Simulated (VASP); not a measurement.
Input of a VASP 6.6.1 run:

File INCAR:

```
  ALGO = Normal
  EDIFF = 1E-7
  ENCUT = 520
  GGA = PS
  ISIF = 2
  ISMEAR = -1
  LASPH = T
  LCHARG = T
  LELF = T
  LREAL = F
  LVHAR = T
  LWAVE = F
  NBANDS = 16
  NELM = 100
  PREC = Accurate
  SIGMA = 0.05
```

Contents of KPOINTS:

```
k-points
0
Gamma
  10 10 7
```

The input POSCAR:

```
FePt
1.0
    2.7235000000      0.0000000000      0.0000000000
    0.0000000000      2.7235000000      0.0000000000
    0.0000000000      0.0000000000      3.7200000000
Pt Fe
1 1
Direct
    0.5000000000      0.5000000000      0.5000000000
    0.0000000000      0.0000000000      0.0000000000
```

Potentials or basis: VASP PAW PBE potentials, release 64 (Pt, Fe).

Run with:

```bash
$ cat potpaw_PBE.64/Pt/POTCAR potpaw_PBE.64/Fe/POTCAR > POTCAR
$ mpirun -np 1 vasp_std > vasp.out
```

Problem. Predict the pressure.

Solution. -22.6 GPa.

Problem. Estimate the band gap on the k mesh.

Solution. Zero (bands 9 and 10 overlap by 1.29 eV).

Stress tensor (GPa, compression positive):
```
-23.96   0.00   0.00
  0.00 -23.96   0.00
  0.00   0.00 -20.00
```

Caveat: the cell stands under tension; the PAW data sets were made with another functional, which shifts forces and pressure a little; spin-orbit coupling is left out, which moves the levels of the heavy elements; the run has no spin polarisation. Spin polarisation is off, so any magnetic state and its effect on volume and gap are missing.

Cost: the PBEsol single point behind this (2 atoms in its input) needed 41 s of wall time on one MPI rank of Intel Xeon Platinum 8375C (Ice Lake). The host was shared with other jobs.
